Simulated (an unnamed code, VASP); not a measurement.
Ga3Te2O in VASP and in the unnamed code

```xyz
6
Lattice="6.4765 0.0000 0.0000 -3.2382 5.6088 0.0000 0.0000 0.0000 3.5553" Properties=species:S:1:pos:R:3 pbc="T T T"
Ga    3.2382    0.0000    1.7776
Ga    1.6191    2.8044    1.7776
Ga   -1.6191    2.8044    1.7776
Te    0.0000    3.7392    0.0000
Te    3.2382    1.8696    0.0000
O     0.0000    0.0000    0.0000
```

Change from the starting cell: species swapped into the DyB2Ru3 type (P6/mmm, No. 191).

Alike in both runs: task relaxation of cell and atoms; functional PBE; k mesh 3 × 3 × 6; occupations gaussian, width 0.1 eV; no spin polarisation.

```csv
,VASP,unnamed code
version,VASP 6.6.1,unnamed code
potentials or method,"VASP PAW PBE potentials, release 64 (Ga_d, Te, O)","scalar-relativistic, plane waves, PAW"
plane-wave cutoff (eV),600,420
valence electrons in the cell,57,77
```

```csv
,VASP,unnamed code,unnamed code less VASP
"gap on the k mesh at the Fermi level, each at its own relaxed structure (eV)",none,none,-
relaxed volume (Å³/atom),28.83,28.70,-0.122
relaxed length of the cell vector where the two differ most in proportion (Å),6.869,6.855,-0.0149
```

A gap of «none» marks a metal or a gap that the smearing closes. VASP's potentials hold 57 valence electrons a cell and the unnamed code's 77, so a difference there can come from the potentials and not from the codes.

The k mesh is coarse, so the values compare programs but aren't converged. Neither program's run includes spin-orbit coupling. Noted on VASP's run: the volume moved by over 15 %.

How long it took:

|  | VASP | unnamed code |
| --- | --- | --- |
| wall time | not given | 127 s |
| run on | 1 core | 1 thread |
| processor | virtual AMD Turin | Intel Xeon at 2.5 GHz (Skylake/Cascade Lake) |
| launch command | `mpirun -np 1 vasp_std > vasp.out` | `dft run input.yaml --threads 1 --pin off --max-ram 2560MiB --backend cpu --events-out ev --progress --plain --runs-dir out` |

Each run was timed once on a shared host, so it is rough. The unnamed code's time covers its whole relaxation, of 10 steps. The unnamed code was a development build. These times show the scale of the cost.
